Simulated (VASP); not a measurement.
# CoPdO2: single point with PBE+U

The system is CoPdO2.

```xyz
4
Lattice="1.4337 0.8278 5.9409 -1.4337 0.8278 5.9409 0.0000 -1.6555 5.9409" Properties=species:S:1:pos:R:3 pbc="T T T"
Co    0.0000    0.0000    8.9113
Pd    0.0000    0.0000    0.0000
O     0.0000    0.0000   15.8204
O     0.0000    0.0000    2.0022
```

```json
{
 "Program": "VASP 6.6.1",
 "Task": "single point",
 "Functional": "PBE",
 "Potentials or basis": "VASP PAW PBE potentials, release 64 (Co, Pd, O)",
 "Cutoff": "600 eV",
 "k mesh": "8 × 8 × 8",
 "Occupations": "gaussian, width 0.05 eV",
 "Spin": "collinear spin",
 "Starting moments": "[0.05, 0.05, 0.0, 0.0] μB",
 "Hubbard terms": "Co d U = 3.3 eV"
}
```

* Pressure: -1.0 GPa
* Largest force: 0.065 eV/Å
* Net moment: 0.00 μB per cell
* Valence electrons inside the program's atomic spheres: Co 8.38; Pd 9.36; O 5.00

Forces in eV/Å, atoms in the order of the input:
```
Co   0.000  0.000  0.000
Pd   0.000  0.000  0.000
O    0.000  0.000 -0.065
O    0.000  0.000  0.065
```

Stress tensor (GPa, compression positive):
```
-1.33  0.00  0.00
 0.00 -1.33  0.00
 0.00  0.00 -0.46
```

Levels at points of the mesh, in eV from the Fermi level:
Spin up:
| k point | band 12 | band 13 | band 14 | band 15 | band 16 | band 17 | band 18 | band 19 | band 20 | band 21 |
| --- | --- | --- | --- | --- | --- | --- | --- | --- | --- | --- |
| (0.00, 0.00, 0.00) | -2.19 | -2.19 | -1.83 | -1.22 | -1.22 | 2.53 | 2.53 | 3.21 | 6.77 | 9.59 |
| (0.50, 0.00, 0.00) | -1.80 | -1.68 | -1.02 | -0.13 | 1.07 | 1.81 | 2.19 | 3.79 | 8.51 | 10.90 |
| (0.50, 0.50, 0.00) | -2.05 | -1.50 | -1.46 | -0.13 | 0.54 | 2.40 | 2.48 | 3.83 | 9.23 | 10.08 |
| (0.50, 0.50, 0.50) | -2.22 | -2.22 | -1.32 | -0.44 | -0.44 | 2.26 | 2.26 | 4.48 | 5.59 | 9.68 |
Spin down:
| k point | band 13 | band 14 | band 15 | band 16 | band 17 | band 18 | band 19 | band 20 |
| --- | --- | --- | --- | --- | --- | --- | --- | --- |
| (0.00, 0.00, 0.00) | -2.18 | -1.83 | -1.22 | -1.22 | 2.53 | 2.53 | 3.21 | 6.78 |
| (0.50, 0.00, 0.00) | -1.68 | -1.02 | -0.13 | 1.08 | 1.81 | 2.19 | 3.80 | 8.51 |
| (0.50, 0.50, 0.00) | -1.50 | -1.46 | -0.13 | 0.55 | 2.40 | 2.48 | 3.83 | 9.23 |
| (0.50, 0.50, 0.50) | -2.21 | -1.32 | -0.44 | -0.44 | 2.26 | 2.26 | 4.48 | 5.59 |

Eigenvalues of the final occupation matrices:
```tsv
site	spin	trace	eigenvalues
site 1 d	1	3.68	0.39 0.39 0.96 0.96 0.97
site 1 d	2	3.68	0.39 0.39 0.96 0.96 0.97
```

Run time: 17 min on 1 thread of Oxide Virtual Turin-like Processor, with other jobs on the host, peak memory 0.51 GiB.
